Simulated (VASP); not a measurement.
A run of VASP 6.6.1 is set up as follows.

INCAR

```
ALGO     = Normal         # electronic algorithm
DIPOL    = 0.5 0.5 0.294
EDIFF    = 1E-6           # SCF threshold, eV
ENCUT    = 420            # plane-wave cutoff, eV
GGA      = PE             # functional
GGA_COMPAT= F            
IDIPOL   = 3            
ISIF     = 2              # what is computed and relaxed
ISMEAR   = 0              # smearing method
LASPH    = T              # aspherical terms in the spheres
LCHARG   = F              # write CHGCAR
LDIPOL   = T            
LREAL    = F              # projectors in reciprocal space
LWAVE    = F              # write WAVECAR
NBANDS   = 14             # bands
NELM     = 120            # most SCF steps
NELMDL   = -8           
PREC     = Accurate       # precision mode
SIGMA    = 0.1            # smearing width, eV
```

The input KPOINTS:

```
k-points
0
Gamma
  6 6 1
```

The input POSCAR:

```
ScB
1.0
    3.3541259752      0.0000000000      0.0000000000
    0.0000000000      3.3541259752      0.0000000000
    0.0000000000      0.0000000000     23.8000000000
Sc B
1 1
Direct
    0.0000000000      0.0000000000      0.2941176471
    0.5000000000      0.5000000000      0.2941176471
```

Potentials or basis: VASP PAW PBE potentials, release 64 (Sc_sv, B).

Launch:

```sh
$ cat potpaw_PBE.64/Sc_sv/POTCAR potpaw_PBE.64/B/POTCAR > POTCAR
$ mpirun -np 1 vasp_std > vasp.out
```

(1) What does it give for the band gap on the k mesh?

## Answers

(1) zero (bands 7 and 8 overlap by 1.06 eV).

Time and hardware: the PBE single point behind this (2 atoms in its input) needed 38 s of wall time on one MPI rank of Intel Xeon 8481C. The host was shared with other jobs.
